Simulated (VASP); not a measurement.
# BaTiO3 (Pm-3m) in VASP: settings compared, part 2 of 2

VASP 6.6.1.

## Step 3: Single point, PBE

This run uses another cell than the first one, of 12.74 Å³/atom.

INCAR reads:

```
SYSTEM = BaTiO3
PREC     = Accurate       ! precision mode
ENCUT    = 600            ! plane-wave cutoff, eV
EDIFF    = 1E-6           ! SCF threshold, eV
ISMEAR   = 0              ! smearing method
SIGMA    = 0.01           ! smearing width, eV
LREAL    = .False.        ! projectors in reciprocal space
LASPH    = .True.         ! aspherical terms in the spheres
NELM     = 120            ! most SCF steps
ALGO     = Normal         ! electronic algorithm
ISIF     = 2              ! what is computed and relaxed
LWAVE    = .False.        ! write WAVECAR
LCHARG   = .False.        ! write CHGCAR
GGA      = PE             ! functional
NBANDS   = 28             ! bands
GGA_COMPAT= .False.
```

KPOINTS reads:

```
Automatic mesh
0
Gamma
  6 6 6
  0 0 0
```

POSCAR reads:

```
BaTiO3
1.0
    3.9940959631      0.0000000000      0.0000000000
    0.0000000000      3.9940959631      0.0000000000
    0.0000000000      0.0000000000      3.9940959631
Ba Ti O
1 1 3
Direct
    0.5000000000      0.5000000000      0.5000000000
    0.0000000000      0.0000000000      0.0000000000
    0.5000000000      0.0000000000      0.0000000000
    0.0000000000      0.5000000000      0.0000000000
    0.0000000000      0.0000000000      0.5000000000
```

Potentials or basis: VASP PAW PBE potentials, release 64 (Ba_sv, Ti_sv, O).

Run with:

```console
> cat potpaw_PBE.64/Ba_sv/POTCAR potpaw_PBE.64/Ti_sv/POTCAR potpaw_PBE.64/O/POTCAR > POTCAR
> mpirun -np 1 vasp_std > vasp.out
```

OUTCAR:

```text
SYSTEM = BaTiO3
   PREC = Accurate
   ENCUT = 600
   EDIFF = 1E-6
   ISMEAR = 0
   LREAL = .False.
   LASPH = .True.
   NELM = 120
   ISIF = 2
   GGA = PE

 ion  position               nearest neighbor table
   1  0.500  0.500  0.500-   3 2.82   4 2.82   5 2.82   3 2.82   4 2.82   3 2.82   5 2.82   3 2.82
                             4 2.82   5 2.82   4 2.82   5 2.82   2 3.46   2 3.46   2 3.46   2 3.46
   2  0.000  0.000  0.000-   3 2.00   4 2.00   5 2.00   5 2.00   4 2.00   3 2.00   1 3.46   1 3.46
                             1 3.46   1 3.46   1 3.46   1 3.46   1 3.46   1 3.46
   3  0.500  0.000  0.000-   2 2.00   2 2.00   1 2.82   1 2.82   1 2.82   1 2.82
   4  0.000  0.500  0.000-   2 2.00   2 2.00   1 2.82   1 2.82   1 2.82   1 2.82
   5  0.000  0.000  0.500-   2 2.00   2 2.00   1 2.82   1 2.82   1 2.82   1 2.82

  LATTYP: Found a simple cubic cell.
 ALAT       =     3.9940959631

  Lattice vectors:

 A1 = (   3.9940959631,   0.0000000000,   0.0000000000)
 A2 = (   0.0000000000,   3.9940959631,   0.0000000000)
 A3 = (   0.0000000000,   0.0000000000,   3.9940959631)

Analysis of symmetry for initial positions (statically):
=====================================================================
[... 177 lines left out ...]
 cond. band min:       5.6386829278   @ k =   0.0000   0.0000   0.0000
 fundamental gap:      1.7571762440
 Fermi energy:         4.0179317729

 k-point     1 :       0.0000    0.0000    0.0000
  band No.  band energies     occupation
      1     -52.7310      2.00000
      2     -28.9457      2.00000
      3     -28.9457      2.00000
      4     -28.9457      2.00000
      5     -20.9160      2.00000
      6     -13.0264      2.00000
[... 609 lines left out ...]
     27      11.6190      0.00000
     28      11.6190      0.00000

------------------------ aborting loop because EDIFF is reached ----------------------------------------

  FORCE on cell =-STRESS in cart. coord.  units (eV):
  Direction    XX          YY          ZZ          XY          YZ          ZX
  --------------------------------------------------------------------------------------
  -------------------------------------------------------------------------------------
  Total        1.9359527      1.9359527      1.9359527      0.0000000      0.0000000     -0.0000000
  in kB       48.6799171     48.6799171     48.6799171      0.0000000      0.0000000     -0.0000000
  external PRESSURE =      48.6799171 kB  Pullay stress =       0.0000000 kB

 VOLUME and BASIS-vectors are now :
 -----------------------------------------------------------------------------
  energy-cutoff  :      600.00
  volume of cell :       63.72
      direct lattice vectors                 reciprocal lattice vectors
     3.994095963  0.000000000  0.000000000     0.250369548  0.000000000  0.000000000
     0.000000000  3.994095963  0.000000000     0.000000000  0.250369548  0.000000000
     0.000000000  0.000000000  3.994095963     0.000000000  0.000000000  0.250369548

 POSITION                                       TOTAL-FORCE (eV/Angst)
 -----------------------------------------------------------------------------------
      1.99705      1.99705      1.99705         0.000000      0.000000      0.000000
      0.00000      0.00000      0.00000         0.000000      0.000000      0.000000
      1.99705      0.00000      0.00000         0.000000      0.000000      0.000000
      0.00000      1.99705      0.00000         0.000000      0.000000      0.000000
      0.00000      0.00000      1.99705         0.000000      0.000000      0.000000
 -----------------------------------------------------------------------------------
    total drift:                                0.000000      0.000000     -0.000000

  FREE ENERGIE OF THE ION-ELECTRON SYSTEM (eV)
  ---------------------------------------------------
  free  energy   TOTEN  =       -39.9610940365 eV

  energy  without entropy=      -39.9610940365  energy(sigma->0) =      -39.96109404
```

OSZICAR:

```text
N       E                     dE             d eps       ncg     rms          rms(c)
DAV:   1     0.462720186804E+03    0.46272E+03   -0.22220E+04  1120   0.169E+03
DAV:   2    -0.310966541784E+01   -0.46583E+03   -0.44198E+03  1268   0.442E+02
DAV:   3    -0.487271089030E+02   -0.45617E+02   -0.45089E+02  1324   0.143E+02
DAV:   4    -0.509028994685E+02   -0.21758E+01   -0.21714E+01  1732   0.278E+01
DAV:   5    -0.509422021077E+02   -0.39303E-01   -0.39283E-01  1372   0.351E+00    0.230E+01
DAV:   6    -0.401707313926E+02    0.10771E+02   -0.57352E+01  1520   0.663E+01    0.977E+00
DAV:   7    -0.401026033281E+02    0.68128E-01   -0.93574E+00  1436   0.223E+01    0.659E+00
DAV:   8    -0.399467047494E+02    0.15590E+00   -0.71531E-01  1404   0.735E+00    0.325E+00
DAV:   9    -0.399900664020E+02   -0.43362E-01   -0.29775E-01  1548   0.446E+00    0.155E+00
DAV:  10    -0.399642489811E+02    0.25817E-01   -0.16038E-01  1216   0.427E+00    0.462E-01
DAV:  11    -0.399611138802E+02    0.31351E-02   -0.16474E-02  1584   0.946E-01    0.127E-01
DAV:  12    -0.399613526089E+02   -0.23873E-03   -0.18880E-03  1532   0.384E-01    0.147E-01
DAV:  13    -0.399610902133E+02    0.26240E-03   -0.89596E-04  1424   0.313E-01    0.111E-02
DAV:  14    -0.399610937804E+02   -0.35671E-05   -0.35663E-05  1392   0.395E-02    0.672E-03
DAV:  15    -0.399610953238E+02   -0.15435E-05   -0.67796E-06  1392   0.246E-02    0.108E-02
DAV:  16    -0.399610939395E+02    0.13843E-05   -0.46123E-06  1108   0.228E-02    0.995E-04
DAV:  17    -0.399610940365E+02   -0.96948E-07   -0.18055E-07   680   0.274E-03
   1 F= -.39961094E+02 E0= -.39961094E+02  d E =-.115891E-84
```

stdout:

```text
POSCAR found type information on POSCAR BaTiO
 POSCAR found :  3 types and       5 ions
 scaLAPACK will be used
 LDA part: xc-table for (Slater+PW92), standard interpolation
 POSCAR, INCAR and KPOINTS ok, starting setup
 FFT: planning ... GRIDC
 FFT: planning ... GRID_SOFT
 FFT: planning ... GRID
 WAVECAR not read
 entering main loop
```

It took 43 s on 1 thread of Intel Xeon (Emerald Rapids), shared host; peak memory 0.2 GiB.

What came out:

| Quantity | Value |
| --- | --- |
| Free energy | -39.9611 eV |
| Pressure | 4.9 GPa |
| Band gap on the k mesh | 1.76 eV (least direct gap 1.90 eV) |

Caveat: the cell stands under pressure; spin-orbit coupling is left out, which moves the levels of the heavy elements. A k mesh can miss the band edges.

## Step 4: Single point, r2SCAN

This run uses another cell than the first one, of 12.74 Å³/atom.

POSCAR is that of step 3.

INCAR.step1 reads:

```
SYSTEM = BaTiO3
ALGO     = Normal         ! electronic algorithm
EDIFF    = 1E-5           ! SCF threshold, eV
ENCUT    = 660            ! plane-wave cutoff, eV
GGA      = PE             ! functional
GGA_COMPAT= .FALSE.      
ISMEAR   = 0              ! smearing method
LASPH    = .TRUE.         ! aspherical terms in the spheres
LCHARG   = .FALSE.        ! write CHGCAR
LREAL    = .FALSE.        ! projectors in reciprocal space
LWAVE    = .TRUE.         ! write WAVECAR
NBANDS   = 28             ! bands
NELM     = 120            ! most SCF steps
PREC     = Accurate       ! precision mode
SIGMA    = 0.01           ! smearing width, eV
```

INCAR.step2 reads:

```
SYSTEM = BaTiO3
ALGO     = Normal         ! electronic algorithm
EDIFF    = 1E-6           ! SCF threshold, eV
ENCUT    = 660            ! plane-wave cutoff, eV
GGA_COMPAT= .FALSE.      
ISIF     = 2              ! what is computed and relaxed
ISMEAR   = 0              ! smearing method
ISTART   = 1            
LASPH    = .TRUE.         ! aspherical terms in the spheres
LCHARG   = .FALSE.        ! write CHGCAR
LMIXTAU  = .TRUE.       
LREAL    = .FALSE.        ! projectors in reciprocal space
LWAVE    = .FALSE.        ! write WAVECAR
METAGGA  = R2SCAN         ! meta-GGA
NBANDS   = 28             ! bands
NELM     = 120            ! most SCF steps
PREC     = Accurate       ! precision mode
SIGMA    = 0.01           ! smearing width, eV
```

KPOINTS reads:

```
k-points
0
G
  6 6 6
  0 0 0
```

Run with:

```console
> cat potpaw_PBE.64/Ba_sv/POTCAR potpaw_PBE.64/Ti_sv/POTCAR potpaw_PBE.64/O/POTCAR > POTCAR
> cp INCAR.step1 INCAR
> mpirun -np 1 vasp_std > vasp.out
> cp INCAR.step2 INCAR
> mpirun -np 1 vasp_std > vasp.out
```

It took 2.9 min on 1 thread of Intel Xeon 8481C, shared host; peak memory 0.24 GiB.

The run converged. Its results:

| Property | Result |
| --- | --- |
| Free energy | -74.2440 eV |
| Pressure | 1.8 GPa |
| Band gap on the k mesh | 2.15 eV (least direct gap 2.30 eV) |

Levels at points of the mesh, in eV from the valence-band top:
```
           k point  band 16  band 17  band 18  band 19  band 20  band 21  band 22  band 23  band 24  band 25
(0.00, 0.00, 0.00)    -1.13    -1.13    -0.15    -0.15    -0.15     2.15     2.15     2.15     4.22     4.22
(0.50, 0.00, 0.00)    -1.94    -1.83    -1.83    -0.75    -0.75     2.30     3.88     3.88     4.22     6.37
(0.50, 0.50, 0.00)    -2.70    -1.78    -0.88    -0.88    -0.09     3.89     3.89     4.34     5.14     8.17
(0.50, 0.50, 0.50)    -2.42    -2.42     0.00     0.00     0.00     4.58     4.58     4.58     7.45     7.45
```

Caveat: the PAW data sets were made with another functional, which shifts forces and pressure a little; spin-orbit coupling is left out, which moves the levels of the heavy elements. A k mesh can miss the band edges.

## Step 5: Summary

```csv
level,cell,cutoff (eV),gap on the mesh (eV),pressure (GPa)
PBE,"a = 3.937 Å, 5 atoms",600,1.84,13.6
PBE,"a = 3.994 Å, 5 atoms",600,1.76,4.9
r2SCAN,"a = 3.994 Å, 5 atoms",660,2.15,1.8
```

Alike in all rows: task single point; potentials or basis VASP PAW PBE potentials, release 64 (Ba_sv, Ti_sv, O); no spin polarisation; k mesh 6 × 6 × 6; smearing gaussian 0.01 eV.

Caveats: spin-orbit coupling is left out, which moves the levels of the heavy elements; the cell stands under pressure (at least some runs); the PAW data sets were made with another functional, which shifts forces and pressure a little (at least some runs).

Absolute energies hang on the potentials; compare differences alone.
